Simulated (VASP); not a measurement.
# KCl (Fm-3m) in VASP: further runs

Runs on KCl. Level: PBE. Tasks: relaxation of cell and atoms, single point.

All numbers are computed with VASP 6.6.1; they aren't measurements. Logs are shortened: lines on timing, memory, paths and dates and some standing lists are left out, and cuts for length are marked.

## 1. The cell of the first run

The structure is cubic, space group Fm-3m (No. 225). Conventional cell: a = 6.378 Å, b = 6.378 Å, c = 6.378 Å, α = 90.00°, β = 90.00°, γ = 90.00°. K (site symmetry m-3m) has 6 Cl at 3.19 Å within 4.2 Å. Within 4.2 Å of Cl (site symmetry m-3m) lie 6 K at 3.19 Å.

## 2. Relaxation of cell and atoms, PBE

File INCAR:

```
  PREC = Accurate
  ENCUT = 500
  EDIFF = 1E-7
  ISMEAR = 0
  SIGMA = 0.01
  LREAL = F
  LASPH = T
  NELM = 120
  ALGO = Normal
  ISIF = 3
  LWAVE = F
  LCHARG = F
  GGA = PE
  IBRION = 2
  NSW = 80
  EDIFFG = -0.001
  GGA_COMPAT = F
  NELMIN = 4
```

File KPOINTS:

```
regular mesh
0
Gamma
  6 6 6
```

File POSCAR:

```
KCl
1.0
    0.0000000000      3.1891817130      3.1891817130
    3.1891817130      0.0000000000      3.1891817130
    3.1891817130      3.1891817130      0.0000000000
K Cl
1 1
Direct
    0.0000000000      0.0000000000      0.0000000000
    0.5000000000      0.5000000000      0.5000000000
```

Potentials or basis: VASP PAW PBE potentials, release 64 (K_sv, Cl).

Command:

```sh
$ cat potpaw_PBE.64/K_sv/POTCAR potpaw_PBE.64/Cl/POTCAR > POTCAR
$ mpirun -np 1 vasp_std > vasp.out
```

OUTCAR:

```text
PREC = Accurate
   ENCUT = 500
   EDIFF = 1E-7
   ISMEAR = 0
   LREAL = F
   LASPH = T
   NELM = 120
   ISIF = 3
   GGA = PE
   IBRION = 2
   NSW = 80
   EDIFFG = -0.001
   NELMIN = 4

 ion  position               nearest neighbor table
   1  0.000  0.000  0.000-   2 3.19   2 3.19   2 3.19   2 3.19   2 3.19   2 3.19
   2  0.500  0.500  0.500-   1 3.19   1 3.19   1 3.19   1 3.19   1 3.19   1 3.19

  LATTYP: Found a face centered cubic cell.
 ALAT       =     6.3783634260

  Lattice vectors:

 A1 = (   0.0000000000,   3.1891817130,   3.1891817130)
 A2 = (   3.1891817130,   0.0000000000,   3.1891817130)
 A3 = (   3.1891817130,   3.1891817130,   0.0000000000)

Analysis of symmetry for initial positions (statically):
=====================================================================
 Subroutine PRICEL returns:
 Original cell was already a primitive cell.

 Routine SETGRP: Setting up the symmetry group for a
 face centered cubic supercell.

 Subroutine GETGRP returns: Found 48 space group operations
 (whereof 48 operations were pure point group operations)
 out of a pool of 48 trial point group operations.

The static configuration has the point symmetry O_h .

Analysis of symmetry for dynamics (positions and initial velocities):
=====================================================================
 Subroutine PRICEL returns:
 Original cell was already a primitive cell.

 Routine SETGRP: Setting up the symmetry group for a
 face centered cubic supercell.

 Subroutine GETGRP returns: Found 48 space group operations
 (whereof 48 operations were pure point group operations)
 out of a pool of 48 trial point group operations.

The dynamic configuration has the point symmetry O_h .

 Subroutine INISYM returns: Found 48 space group operations
 (whereof 48 operations are pure point group operations),
 and found     1 'primitive' translations

----------------------------------------------------------------------------------------

                                     Primitive cell

  volume of cell :      64.8736

  direct lattice vectors                    reciprocal lattice vectors
     0.000000000  3.189181713  3.189181713    -0.156780029  0.156780029  0.156780029
     3.189181713  0.000000000  3.189181713     0.156780029 -0.156780029  0.156780029
     3.189181713  3.189181713  0.000000000     0.156780029  0.156780029 -0.156780029

  length of vectors
     4.510184031  4.510184031  4.510184031     0.271550975  0.271550975  0.271550975

  position of ions in fractional coordinates (direct lattice)
     0.000000000  0.000000000  0.000000000
     0.500000000  0.500000000  0.500000000

  ion indices of the primitive-cell ions
   primitive index   ion index
                 1           1
                 2           2

----------------------------------------------------------------------------------------

 KPOINTS: regular mesh

Automatic generation of k-mesh.
 Grid dimensions read from file:
 generate k-points for:    6    6    6

 Generating k-lattice:

  Cartesian coordinates                     Fractional coordinates (reciprocal lattice)
    -0.026130005  0.026130005  0.026130005     0.166666667  0.000000000  0.000000000
     0.026130005 -0.026130005  0.026130005     0.000000000  0.166666667  0.000000000
     0.026130005  0.026130005 -0.026130005     0.000000000  0.000000000  0.166666667

  Length of vectors
     0.045258496  0.045258496  0.045258496

  Shift w.r.t. Gamma in fractional coordinates (k-lattice)
     0.000000000  0.000000000  0.000000000

 Subroutine IBZKPT returns following result:
 ===========================================

 Found     16 irreducible k-points:

 Following reciprocal coordinates:
            Coordinates               Weight
  0.000000  0.000000  0.000000      1.000000
  0.166667  0.000000  0.000000      8.000000
  0.333333  0.000000  0.000000      8.000000
  0.500000  0.000000  0.000000      4.000000
  0.166667  0.166667  0.000000      6.000000
  0.333333  0.166667  0.000000     24.000000
[... 8 lines left out ...]
 -0.333333  0.333333  0.166667     24.000000
 -0.333333  0.500000  0.166667     12.000000
   k-points           NKPTS =     16   k-points in BZ     NKDIM =     16   number of bands    NBANDS=     12
   number of dos      NEDOS =    301   number of ions     NIONS =      2
   total plane-waves  NPLWV =  46656
   dimension x,y,z NGX =    36 NGY =   36 NGZ =   36
   dimension x,y,z NGXF=    72 NGYF=   72 NGZF=   72
   ions per type =               1   1
   NGX,Y,Z   is equivalent  to a cutoff of  13.27, 13.27, 13.27 a.u.
   NGXF,Y,Z  is equivalent  to a cutoff of  26.54, 26.54, 26.54 a.u.
 SYSTEM =  unknown system
   PREC   = accura    normal or accurate (medium, high low for compatibility)
   ISTART =      0    job   : 0-new  1-cont  2-samecut
   ICHARG =      2    charge: 1-file 2-atom 10-const
   ISPIN  =      1    spin polarized calculation?
   LNONCOLLINEAR =      F non collinear calculations
   LSORBIT =      F    spin-orbit coupling
   LASPH  =      T    aspherical Exc in radial PAW
   ENCUT  =  500.0 eV  36.75 Ry    6.06 a.u.   8.22  8.22  8.22*2*pi/ulx,y,z
   NELM   =    120;   NELMIN=  4; NELMDL= -5     # of ELM steps
   EDIFF  = 0.1E-06   stopping-criterion for ELM
   LREAL  =      F    real-space projection
   EDIFFG = -.1E-02   stopping-criterion for IOM
   NSW    =     80    number of steps for IOM
   IBRION =      2    ionic relax: 0-MD 1-quasi-New 2-CG
   NFREE  =      1    steps in history (QN), initial steepest desc. (CG)
   ISIF   =      3    stress and relaxation
   ISYM   =      2    0-nonsym 1-usesym 2-fastsym
   POTIM  = 0.5000    time-step for ionic-motion
   TEBEG  =    0.0;   TEEND  =   0.0 temperature during run
   PSTRESS=    0.0 pullay stress
   NELECT =      16.0000    total number of electrons
   NUPDOWN=      -1.0000    fix difference up-down
   EMIN   =  10.00;   EMAX   =-10.00  energy-range for DOS
   EFERMI =   0.00;   METHOD = LEGACY
   ISMEAR =     0;   SIGMA  =   0.01  broadening in eV -4-tet -1-fermi 0-gaus
   EFERMI_NEDOS =   21; number of points for ismear=-14 and -15
   IALGO  =     38    algorithm
   IMIX   =      4    mixing-type and parameters
     AMIX     =   0.40;   BMIX     =  1.00
     AMIX_MAG =   1.60;   BMIX_MAG =  1.00
  volume/ion in A,a.u.               =      32.44       218.89
  Fermi-wavevector in a.u.,A,eV,Ry     =   1.026657  1.940101 14.340888  1.054026
  Thomas-Fermi vector in A             =   2.160562
   LORBIT       =      0    0 simple, 1 ext, 2 COOP (PROOUT), +10 PAW based schemes
   GGA     = PE    functional components
   LHFCALC =     F    Hartree Fock is set to
   AEXX    =    0.0000 exact exchange contribution
   IVDW    =     0    specifies the selected vdW correction
   LEPSILON=     F    determine dielectric tensor
   LRPA    =     F    only Hartree local field effects (RPA)
 conjugate gradient relaxation of ions
 non-spin polarized calculation
 Gauss-broadening in eV      SIGMA  =   0.01
  energy-cutoff  :      500.00
  volume of cell :       64.87
 maximum number of plane-waves:      1676
 NGX is ok and might be reduce to    36

--------------------------------------- Ionic step        1  -------------------------------------------

 number of electron      15.9999998 magnetization

 Free energy of the ion-electron system (eV)
  ---------------------------------------------------
  ext. energy  EPLUGINS =         0.00000000
  ---------------------------------------------------
  free energy    TOTEN  =        -6.81075958 eV

  energy without entropy =       -6.81075958  energy(sigma->0) =       -6.81075958

------------------------ aborting loop because EDIFF is reached ----------------------------------------

  FORCE on cell =-STRESS in cart. coord.  units (eV):
  Direction    XX          YY          ZZ          XY          YZ          ZX
  --------------------------------------------------------------------------------------
  -------------------------------------------------------------------------------------
  Total        0.0123529      0.0123529      0.0123529     -0.0000000     -0.0000000     -0.0000000
  in kB        0.3050775      0.3050775      0.3050775     -0.0000000     -0.0000000     -0.0000000
  external PRESSURE =       0.3050775 kB  Pullay stress =       0.0000000 kB

 VOLUME and BASIS-vectors are now :
 -----------------------------------------------------------------------------
  energy-cutoff  :      500.00
  volume of cell :       64.87
      direct lattice vectors                 reciprocal lattice vectors
     0.000000000  3.189181713  3.189181713    -0.156780029  0.156780029  0.156780029
     3.189181713  0.000000000  3.189181713     0.156780029 -0.156780029  0.156780029
     3.189181713  3.189181713  0.000000000     0.156780029  0.156780029 -0.156780029
[... 37 lines left out ...]
 POSITION                                       TOTAL-FORCE (eV/Angst)
 -----------------------------------------------------------------------------------
      0.00000      3.19013      3.19013         0.000000     -0.000000     -0.000000
      3.19013      3.19013      3.19013         0.000000      0.000000      0.000000
 -----------------------------------------------------------------------------------
    total drift:                               -0.000000     -0.000000      0.000000

  FREE ENERGIE OF THE ION-ELECTRON SYSTEM (eV)
  ---------------------------------------------------
  free  energy   TOTEN  =        -6.8107678122 eV

  energy  without entropy=       -6.8107678122  energy(sigma->0) =       -6.81076781

--------------------------------------- Ionic step        3  -------------------------------------------

 number of electron      15.9999998 magnetization

 Free energy of the ion-electron system (eV)
  ---------------------------------------------------
  ext. energy  EPLUGINS =         0.00000000
  ---------------------------------------------------
  free energy    TOTEN  =        -6.81077035 eV

  energy without entropy =       -6.81077035  energy(sigma->0) =       -6.81077035

 E-fermi :  -1.9622     XC(G=0):  -7.3688

 val. band max:       -2.0039297388   @ k =   0.0000   0.0000   0.0000
 cond. band min:       3.0406114205   @ k =   0.0000   0.0000   0.0000
 fundamental gap:      5.0445411593
 Fermi energy:        -1.9622012829

 k-point     1 :       0.0000    0.0000    0.0000
  band No.  band energies     occupation
      1     -29.3069      2.00000
      2     -14.0763      2.00000
      3     -12.7666      2.00000
      4     -12.7666      2.00000
      5     -12.7666      2.00000
      6      -2.0039      2.00000
      7      -2.0039      2.00000
      8      -2.0039      2.00000
      9       3.0406      0.00000
     10       6.3495      0.00000
     11       6.3495      0.00000
     12       6.3495      0.00000

 k-point     2 :       0.1667    0.0000    0.0000
  band No.  band energies     occupation
      1     -29.3048      2.00000
      2     -14.1239      2.00000
      3     -12.7687      2.00000
      4     -12.7687      2.00000
      5     -12.7072      2.00000
      6      -2.2962      2.00000
      7      -2.0808      2.00000
      8      -2.0808      2.00000
      9       3.6520      0.00000
     10       6.1703      0.00000
     11       6.6791      0.00000
     12       6.6791      0.00000
[... 230 lines left out ...]
 POSITION                                       TOTAL-FORCE (eV/Angst)
 -----------------------------------------------------------------------------------
      0.00000      0.00000      0.00000        -0.000000      0.000000      0.000000
      3.19093      3.19093      3.19093         0.000000     -0.000000     -0.000000
 -----------------------------------------------------------------------------------
    total drift:                                0.000000      0.000000      0.000000

  FREE ENERGIE OF THE ION-ELECTRON SYSTEM (eV)
  ---------------------------------------------------
  free  energy   TOTEN  =        -6.8107703469 eV

  energy  without entropy=       -6.8107703469  energy(sigma->0) =       -6.81077035

 reached required accuracy - stopping structural energy minimisation
```

Run time: 35 s. Hardware: 1 thread of Intel Xeon (Emerald Rapids), shared host; peak memory 0.21 GiB.

What came out:

```yaml
Free_energy: -6.8108 eV
Relaxed_volume: 32.49 Å³/atom
Relaxed_cell: a = 4.513 Å, b = 4.513 Å, c = 4.513 Å, α = 60.00°, β = 60.00°, γ = 60.00°
Space_group_after_relaxing_to_0.1_Å: Fm-3m (No. 225)
Energy_gained_by_relaxing: 0.0 meV/atom
Ionic_steps: 3
Pressure_after_relaxing: 0.0 GPa
Band_gap_on_the_k_mesh: 5.04 eV
```

Final structure:
```cif
data_structure
_symmetry_space_group_name_H-M 'P 1'
_symmetry_Int_Tables_number 1
_cell_length_a 4.5127
_cell_length_b 4.5127
_cell_length_c 4.5127
_cell_angle_alpha 60.000
_cell_angle_beta 60.000
_cell_angle_gamma 60.000
_cell_volume 64.98
loop_
_atom_site_label
_atom_site_type_symbol
_atom_site_fract_x
_atom_site_fract_y
_atom_site_fract_z
_atom_site_occupancy
K1 K 0.00000 0.00000 0.00000 1
Cl1 Cl 0.50000 0.50000 0.50000 1
```

[end of part 1 of 2]
